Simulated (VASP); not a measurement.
Runs of VASP 6.6.1 on HPbNO4. The typed cell holds 7 atoms: a = 4.204 Å, b = 4.339 Å, c = 6.729 Å, α = 71.95°, β = 72.29°, γ = 62.23°. 

| level | potentials or basis | k mesh | cutoff (eV) | grid for exact exchange (PRECFOCK) | share of exact exchange | screening parameter | gap on the mesh (eV) | pressure (GPa) | largest force (eV/Å) |
| --- | --- | --- | --- | --- | --- | --- | --- | --- | --- |
| revPBE | VASP PAW PBE potentials, release 64 (H, Pb_d, N, O) | 7 × 7 × 5 | 520 | - | - | - | (c) | 2.6 | 0.60 |
| LDA | VASP PAW LDA potentials, release 64 (H, Pb_d, N, O) | 7 × 7 × 5 | 520 | - | - | - | (a) | -5.0 | 0.56 |
| HSE06 | VASP PAW PBE potentials, release 64 (H, Pb_d, N, O) | 3 × 3 × 2 | 520 | Fast | 0.25 | 0.2079 1/Å | 4.14 | -3.3 | 1.04 |
| B3LYP | VASP PAW PBE potentials, release 64 (H_h, Pb_d, N_h, O_h) | 3 × 3 × 2 | 1000 | Normal | 0.2 | - | 4.49 | -1.6 | 0.90 |
| PBE | VASP PAW PBE potentials, release 64 (H, Pb_d, N, O) | 4 × 4 × 2 | 520 | - | - | - | (b) | 0.6 | 0.42 |

Alike in all rows: task single point; no spin polarisation; cell as given; smearing fermi-dirac 0.05 eV.

Q: Estimate the missing entries.

A: (a) 2.70; (b) 2.93; (c) 2.84.

Caveats: some runs use coarse meshes; spin-orbit coupling is left out, which moves the levels of the heavy elements; the standard files for N, O and F lose accuracy on very short bonds (at least some runs); the PAW data sets were made with another functional, which shifts forces and pressure a little (at least some runs); the cell stands under tension (at least some runs).

A k mesh can miss the band edges, and the runs leave out spin-orbit coupling on Pb.

Wall-clock times with 7 atoms in the input: PBE single point, 25 s; LDA single point, 2.4 min; revPBE single point, 9.7 min; HSE06 single point, 13 min; B3LYP single point, 60 min. They ran on one MPI rank of various Intel Xeon processors. Launch command: `mpirun -np 1 vasp_std > vasp.out`. This isn't a like-for-like benchmark. The hosts were shared with other jobs, which can slow a run.
